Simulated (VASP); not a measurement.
# Ta4As3 in VASP: relaxation of the atoms with PBEsol

Aim: the relaxation of the atoms of Ta4As3 with PBEsol.

Program: VASP 6.6.1. These are calculated values, not measurements. Logs are shortened: lines on timing, memory, paths and dates and some standing lists are left out, and cuts for length are marked.

## Step 1: The cell of the first run

The cell holds a slab with vacuum, 14 atoms: a = 3.391 Å, b = 7.124 Å, c = 25.167 Å, α = 90.00°, β = 90.00°, γ = 103.77°.

## Step 2: Relaxation of the atoms, PBEsol

The input, INCAR:

```
SYSTEM = Ta4As3
PREC = Accurate ; ENCUT = 520
EDIFF = 1E-7 ; ISMEAR = 0
SIGMA = 0.1 ; LREAL = .False.
LASPH = .True. ; NELM = 60
ALGO = Normal ; ISIF = 2
LWAVE = .False. ; LCHARG = .False.
LDIPOL = .True. ; IDIPOL = 3
DIPOL = 0.5 0.5 0.500 ; GGA = PS
IBRION = 2 ; NSW = 80
EDIFFG = -0.02 ; ISYM = 0
KPAR = 8
```

The input, KPOINTS:

```
Automatic mesh
0
Gamma
  11 5 1
  0 0 0
```

The input, POSCAR:

```
Ta4As3
1.0
    3.3914021655      0.0000000000      0.0000000000
   -1.6957010828      6.9190024853      0.0000000000
    0.0000000000      0.0000000000     25.1673358475
As Ta
6 8
Direct
    0.3310001000      0.6620002000      0.2980053211
    0.6689999000      0.3379998000      0.4270747380
    0.3826299973      0.7652599946      0.4554629146
    0.1173700027      0.2347400054      0.5445370854
    0.8310001000      0.6620002000      0.5729252620
    0.1689999000      0.3379998000      0.7019946789
    0.1631006076      0.3262012153      0.3453886143
    0.5000000000      0.0000000000      0.3625400295
    0.8368993924      0.6737987847      0.3796914447
    0.0311934724      0.0623869449      0.4522192484
    0.4688065276      0.9376130551      0.5477807516
    0.6631006076      0.3262012153      0.6203085553
    0.0000000000      0.0000000000      0.6374599705
    0.3368993924      0.6737987847      0.6546113857
```

Potentials or basis: VASP PAW PBE potentials, release 64 (As, Ta_pv).

The run is started by

```sh
$ cat potpaw_PBE.64/As/POTCAR potpaw_PBE.64/Ta_pv/POTCAR > POTCAR
$ mpirun -np 8 vasp_std > vasp.out
```

OUTCAR:

```text
SYSTEM = Ta4As3
   PREC = Accurate
   ENCUT = 520
   EDIFF = 1E-7
   ISMEAR = 0
   LREAL = .False.
   LASPH = .True.
   NELM = 60
   ISIF = 2
   GGA = PS
   IBRION = 2
   NSW = 80
   EDIFFG = -0.02
   ISYM = 0

 ion  position               nearest neighbor table
   1  0.331  0.662  0.298-   7 2.61   9 2.67   9 2.67   8 2.85
   2  0.669  0.338  0.427-   9 2.61  10 2.63  10 2.63   7 2.67   7 2.67   8 2.85
   3  0.383  0.765  0.455-  11 2.61   9 2.63   9 2.63  10 2.67  10 2.67   8 2.85
   4  0.117  0.235  0.545-  10 2.61  12 2.63  12 2.63  11 2.67  11 2.67  13 2.85
   5  0.831  0.662  0.573-  12 2.61  11 2.63  11 2.63  14 2.67  14 2.67  13 2.85
   6  0.169  0.338  0.702-  14 2.61  12 2.67  12 2.67  13 2.85
   7  0.163  0.326  0.345-   1 2.61   2 2.67   2 2.67   8 2.86   8 2.86   9 3.07   9 3.07  10 3.25

   8  0.500  0.000  0.363-   1 2.85   3 2.85   2 2.85   9 2.86   7 2.86   9 2.86   7 2.86  10 2.86
                            10 2.86
   9  0.837  0.674  0.380-   2 2.61   3 2.63   3 2.63   1 2.67   1 2.67   8 2.86   8 2.86   7 3.07
                             7 3.07  10 3.25
  10  0.031  0.062  0.452-   4 2.61   2 2.63   2 2.63   3 2.67   3 2.67   8 2.86   8 2.86  11 3.07
                            11 3.07   9 3.25   7 3.25
  11  0.469  0.938  0.548-   3 2.61   5 2.63   5 2.63   4 2.67   4 2.67  13 2.86  13 2.86  10 3.07
                            10 3.07  12 3.25  14 3.25
  12  0.663  0.326  0.620-   5 2.61   4 2.63   4 2.63   6 2.67   6 2.67  13 2.86  13 2.86  14 3.07
                            14 3.07  11 3.25
  13  0.000  0.000  0.637-   6 2.85   4 2.85   5 2.85  12 2.86  14 2.86  12 2.86  14 2.86  11 2.86
                            11 2.86
  14  0.337  0.674  0.655-   6 2.61   5 2.67   5 2.67  13 2.86  13 2.86  12 3.07  12 3.07  11 3.25

IMPORTANT INFORMATION: All symmetrisations will be switched off!
NOSYMM: (Re-)initialisation of all symmetry stuff for point group C_1.

----------------------------------------------------------------------------------------

                                     Primitive cell

  volume of cell :     590.5546

  direct lattice vectors                    reciprocal lattice vectors
     3.391402166  0.000000000  0.000000000     0.294863290  0.072264752  0.000000000
    -1.695701083  6.919002485  0.000000000     0.000000000  0.144529504  0.000000000
     0.000000000  0.000000000 25.167335847     0.000000000  0.000000000  0.039734043

  length of vectors
     3.391402166  7.123762879 25.167335847     0.303589450  0.144529504  0.039734043

  position of ions in fractional coordinates (direct lattice)
     0.331000100  0.662000200  0.298005321
     0.668999900  0.337999800  0.427074738
     0.382629997  0.765259995  0.455462915
     0.117370003  0.234740005  0.544537085
     0.831000100  0.662000200  0.572925262
     0.168999900  0.337999800  0.701994679
     0.163100608  0.326201215  0.345388614
     0.500000000  0.000000000  0.362540030
     0.836899392  0.673798785  0.379691445
     0.031193472  0.062386945  0.452219248
     0.468806528  0.937613055  0.547780752
     0.663100608  0.326201215  0.620308555
     0.000000000  0.000000000  0.637459970
     0.336899392  0.673798785  0.654611386

  ion indices of the primitive-cell ions
   primitive index   ion index
                 1           1
                 2           2
                 3           3
                 4           4
                 5           5
                 6           6
                 7           7
                 8           8
                 9           9
                10          10
                11          11
                12          12
                13          13
                14          14

----------------------------------------------------------------------------------------

 KPOINTS: Automatic mesh

Automatic generation of k-mesh.
 Grid dimensions read from file:
 generate k-points for:   11    5    1

 Generating k-lattice:

  Cartesian coordinates                     Fractional coordinates (reciprocal lattice)
     0.026805754  0.006569523  0.000000000     0.090909091 -0.000000000  0.000000000
     0.000000000  0.028905901  0.000000000     0.000000000  0.200000000  0.000000000
     0.000000000  0.000000000  0.039734043     0.000000000  0.000000000  1.000000000
[... 60 lines left out ...]
 [... further k-points ...]
   k-points           NKPTS =     28   k-points in BZ     NKDIM =     28   number of bands    NBANDS=     70
   number of dos      NEDOS =    301   number of ions     NIONS =     14
   total plane-waves  NPLWV = 290304
   dimension x,y,z NGX =    28 NGY =   54 NGZ =  192
   dimension x,y,z NGXF=    56 NGYF=  108 NGZF=  384
   ions per type =               6   8
   NGX,Y,Z   is equivalent  to a cutoff of  13.73, 12.60, 12.68 a.u.
   NGXF,Y,Z  is equivalent  to a cutoff of  27.45, 25.20, 25.37 a.u.
 SYSTEM =  Ta4As3
   PREC   = accura    normal or accurate (medium, high low for compatibility)
   ISTART =      0    job   : 0-new  1-cont  2-samecut
   ICHARG =      2    charge: 1-file 2-atom 10-const
   ISPIN  =      1    spin polarized calculation?
   LNONCOLLINEAR =      F non collinear calculations
   LSORBIT =      F    spin-orbit coupling
   LASPH  =      T    aspherical Exc in radial PAW
   ENCUT  =  520.0 eV  38.22 Ry    6.18 a.u.   6.31 13.25 46.79*2*pi/ulx,y,z
   NELM   =     60;   NELMIN=  2; NELMDL= -5     # of ELM steps
   EDIFF  = 0.1E-06   stopping-criterion for ELM
   LREAL  =      F    real-space projection
   EDIFFG = -.2E-01   stopping-criterion for IOM
   NSW    =     80    number of steps for IOM
   IBRION =      2    ionic relax: 0-MD 1-quasi-New 2-CG
   NFREE  =      1    steps in history (QN), initial steepest desc. (CG)
   ISIF   =      2    stress and relaxation
   ISYM   =      0    0-nonsym 1-usesym 2-fastsym
   POTIM  = 0.5000    time-step for ionic-motion
   TEBEG  =    0.0;   TEEND  =   0.0 temperature during run
   PSTRESS=    0.0 pullay stress
   NELECT =     118.0000    total number of electrons
   NUPDOWN=      -1.0000    fix difference up-down
   EMIN   =  10.00;   EMAX   =-10.00  energy-range for DOS
   EFERMI =   0.00;   METHOD = LEGACY
   ISMEAR =     0;   SIGMA  =   0.10  broadening in eV -4-tet -1-fermi 0-gaus
   EFERMI_NEDOS =   21; number of points for ismear=-14 and -15
   IALGO  =     38    algorithm
   IMIX   =      4    mixing-type and parameters
     AMIX     =   0.40;   BMIX     =  1.00
     AMIX_MAG =   1.60;   BMIX_MAG =  1.00
  volume/ion in A,a.u.               =      42.18       284.66
  Fermi-wavevector in a.u.,A,eV,Ry     =   0.957081  1.808621 12.462999  0.916005
  Thomas-Fermi vector in A             =   2.086067
   LORBIT       =      0    0 simple, 1 ext, 2 COOP (PROOUT), +10 PAW based schemes
   GGA     = PS    functional components
   LHFCALC =     F    Hartree Fock is set to
   AEXX    =    0.0000 exact exchange contribution
   IVDW    =     0    specifies the selected vdW correction
   LEPSILON=     F    determine dielectric tensor
   LRPA    =     F    only Hartree local field effects (RPA)
 conjugate gradient relaxation of ions
 non-spin polarized calculation
 Gauss-broadening in eV      SIGMA  =   0.10
  energy-cutoff  :      520.00
  volume of cell :      590.55
 maximum number of plane-waves:     15944
 NGX is ok and might be reduce to    28

--------------------------------------- Ionic step        1  -------------------------------------------

 number of electron     118.0000000 magnetization

 Free energy of the ion-electron system (eV)
  ---------------------------------------------------
  ext. energy  EPLUGINS =         0.00000000
  ---------------------------------------------------
  free energy    TOTEN  =      -131.56060322 eV

  energy without entropy =     -131.50697498  energy(sigma->0) =     -131.53378910

------------------------ aborting loop because EDIFF is reached ----------------------------------------

  FORCE on cell =-STRESS in cart. coord.  units (eV):
  Direction    XX          YY          ZZ          XY          YZ          ZX
  --------------------------------------------------------------------------------------
  -------------------------------------------------------------------------------------
  Total       -5.8486408     -9.9290338     -3.7799277     -0.0128088     -2.2230996     -0.0088633
  in kB      -15.8673904    -26.9375162    -10.2549620     -0.0347504     -6.0312800     -0.0240461
  external PRESSURE =     -17.6866228 kB  Pullay stress =       0.0000000 kB
[... 125 lines left out ...]
  FREE ENERGIE OF THE ION-ELECTRON SYSTEM (eV)
  ---------------------------------------------------
  free  energy   TOTEN  =      -131.8559689574 eV

  energy  without entropy=     -131.8118161050  energy(sigma->0) =     -131.83389253

[... ionic steps 4 to 15 ...]

--------------------------------------- Ionic step       16  -------------------------------------------

 number of electron     118.0000005 magnetization

------------------------ aborting loop because EDIFF is reached ----------------------------------------
[... 85 lines left out ...]
  FREE ENERGIE OF THE ION-ELECTRON SYSTEM (eV)
  ---------------------------------------------------
  free  energy   TOTEN  =      -131.9781641325 eV

  energy  without entropy=     -131.9383515599  energy(sigma->0) =     -131.95825785

 dipolmoment           0.000000      0.000000     -0.000001 electrons x Angstroem

--------------------------------------- Ionic step       18  -------------------------------------------

 number of electron     118.0000005 magnetization

 dipolmoment           0.000000      0.000000      0.000006 electrons x Angstroem

 Free energy of the ion-electron system (eV)
  ---------------------------------------------------
  ext. energy  EPLUGINS =         0.00000000
  ---------------------------------------------------
  free energy    TOTEN  =      -131.97835834 eV

  energy without entropy =     -131.93833785  energy(sigma->0) =     -131.95834809

 E-fermi :  -0.2017     XC(G=0):  -5.7964

 val. band max:       -0.2161961591   @ k =  -0.1818   0.2000   0.0000
 cond. band min:      -0.1886649074   @ k =  -0.2727   0.2000   0.0000
 fundamental gap:      0.0275312517
 Fermi energy:        -0.2017078875

 k-point     1 :       0.0000    0.0000    0.0000
  band No.  band energies     occupation
      1     -34.8845      2.00000
      2     -34.8742      2.00000
      3     -34.7359      2.00000
      4     -34.7134      2.00000
      5     -34.6425      2.00000
      6     -34.6405      2.00000
[... 1741 lines left out ...]
     69       2.4734      0.00000
     70       2.5635      0.00000

 [... further k-points ...]

------------------------ aborting loop because EDIFF is reached ----------------------------------------

 vacuum level on the upper side and lower side of the slab       (xc-potential included)        -0.006        -0.006

  FORCE on cell =-STRESS in cart. coord.  units (eV):
  Direction    XX          YY          ZZ          XY          YZ          ZX
  --------------------------------------------------------------------------------------
  -------------------------------------------------------------------------------------
  Total       -2.7601255     -7.1940423     -0.1303274     -0.0062548      0.0195140     -0.0016842
  in kB       -7.4882338    -19.5174711     -0.3535789     -0.0169692      0.0529415     -0.0045692
  external PRESSURE =      -9.1197612 kB  Pullay stress =       0.0000000 kB
[... 29 lines left out ...]
  FREE ENERGIE OF THE ION-ELECTRON SYSTEM (eV)
  ---------------------------------------------------
  free  energy   TOTEN  =      -131.9783583383 eV

  energy  without entropy=     -131.9383378507  energy(sigma->0) =     -131.95834809

 reached required accuracy - stopping structural energy minimisation

 vacuum level on the upper side and lower side of the slab         4.715         4.715
```

Wall time 60 min (8 MPI ranks of Intel Xeon 6975P-C (Granite Rapids), shared host); peak memory 1.2 GiB.

What came out:

| Quantity | Value |
| --- | --- |
| Free energy | -131.9784 eV |
| Energy gained by relaxing | 29.8 meV/atom |
| Ionic steps | 18 |
| Largest force after relaxing | 0.010 eV/Å |
| Band gap on the k mesh | zero (bands 59 and 60 overlap by 0.54 eV) |

Forces in eV/Å, atoms in the order of the input:
```
As   0.000  0.002  0.001
As   0.000  0.001  0.000
As   0.000  0.002 -0.007
As   0.000 -0.002  0.007
As   0.000 -0.001  0.000
As   0.000 -0.002 -0.001
Ta   0.000 -0.009 -0.002
Ta  -0.001  0.004  0.005
Ta   0.000 -0.006  0.008
Ta   0.001  0.009  0.004
Ta  -0.001 -0.009 -0.004
Ta   0.000  0.006 -0.007
Ta   0.001 -0.004 -0.005
Ta   0.000  0.009  0.002
```

The path:
```
step  energy change (eV)  largest force (eV/Å)  pressure (GPa)
   1              0.0000                1.3124           -1.77
   2             -0.2434                0.6068           -1.73
   3             -0.2954                0.6996           -1.63
   4             -0.3529                0.2665           -1.56
   5             -0.3555                0.3186           -1.54
   6             -0.3789                0.1730           -1.44
   7             -0.3885                0.2375           -1.32
   8             -0.4021                0.1500           -1.19
   9             -0.4053                0.2046           -1.09
  10             -0.4140                0.0888           -1.00
  11             -0.4142                0.0997           -0.98
  12             -0.4164                0.0412           -0.97
  13             -0.4164                0.0435           -0.97
  14             -0.4171                0.0308           -0.96
  15             -0.4171                0.0400           -0.95
  16             -0.4175                0.0214           -0.93
  17             -0.4176                0.0274           -0.92
  18             -0.4178                0.0096           -0.91
```

Final structure:
```
As Ta
1.0
     3.39140    0.00000    0.00000
    -1.69570    6.91900    0.00000
     0.00000    0.00000   25.16734
As Ta
6 8
Cartesian
  -0.0002 4.6971 7.6401
  1.6964 2.2907 10.7901
  0.0007 5.2841 11.5280
  -0.0007 1.6349 13.6394
  1.6950 4.6283 14.3773
  0.0002 2.2219 17.5272
  0.0011 2.3161 8.7989
  -0.0005 6.9185 9.0424
  1.6956 4.6082 9.6672
  0.0003 0.4013 11.3516
  -0.0003 6.5177 13.8157
  1.6958 2.3108 15.5002
  0.0005 0.0005 16.1249
  -0.0011 4.6029 16.3684
```

Caveat: the PAW data sets were made with another functional, which shifts forces and pressure a little; spin-orbit coupling is left out, which moves the levels of the heavy elements.

The gap in the log of VASP goes by the Fermi energy; the results here count the filled bands.